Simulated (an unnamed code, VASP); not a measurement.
BeRhS3: VASP beside the unnamed code

```
CELL_PARAMETERS angstrom
5.13762 0.00000 0.00000
-2.56881 4.44931 0.00000
0.00000 0.00000 4.26185
ATOMIC_POSITIONS crystal
Be 0.00000 0.00000 0.50000
Rh 0.00000 0.00000 0.00000
S 0.50000 0.00000 0.00000
S 0.00000 0.50000 0.00000
S 0.50000 0.50000 0.00000
```

Alike in both runs: functional PBE; k mesh 12 × 12 × 10; occupations gaussian, width 0.1 eV; no spin polarisation.

The unnamed code relaxed the structure, and its values are those at the end. VASP's run is a single point on that final structure, the one shown.

|  | VASP | unnamed code |
| --- | --- | --- |
| version | VASP 6.6.1 | unnamed code |
| potentials or method | VASP PAW PBE potentials, release 64 (Be, Rh_pv, S) | scalar-relativistic, plane waves, PAW |
| plane-wave cutoff (eV) | 520 | 420 |
| valence electrons in the cell | 35 | 37 |

The unnamed code gave:

```
gap on the k mesh at the Fermi level (eV) : none
pressure (GPa)                            : 0.0
```

What did VASP give for the same quantities?

gap on the k mesh at the Fermi level (eV): none; pressure (GPa): -0.1.

A gap of «none» marks a metal or a gap that the smearing closes. VASP's potentials hold 35 valence electrons a cell and the unnamed code's 37, so a difference there can come from the potentials and not from the codes.

Time and hardware:

- unnamed code: 54 s of wall time on 1 thread of an Arm Neoverse V2, started by `dft run input.yaml --threads 1 --pin off --max-ram 2560MiB --backend cpu --events-out ev --progress --plain --runs-dir out`.

Each time is that of a single run on a shared host, so it is rough. The unnamed code's time covers its whole relaxation, of 4 steps. The unnamed code was a development build. These times show the scale of the cost.
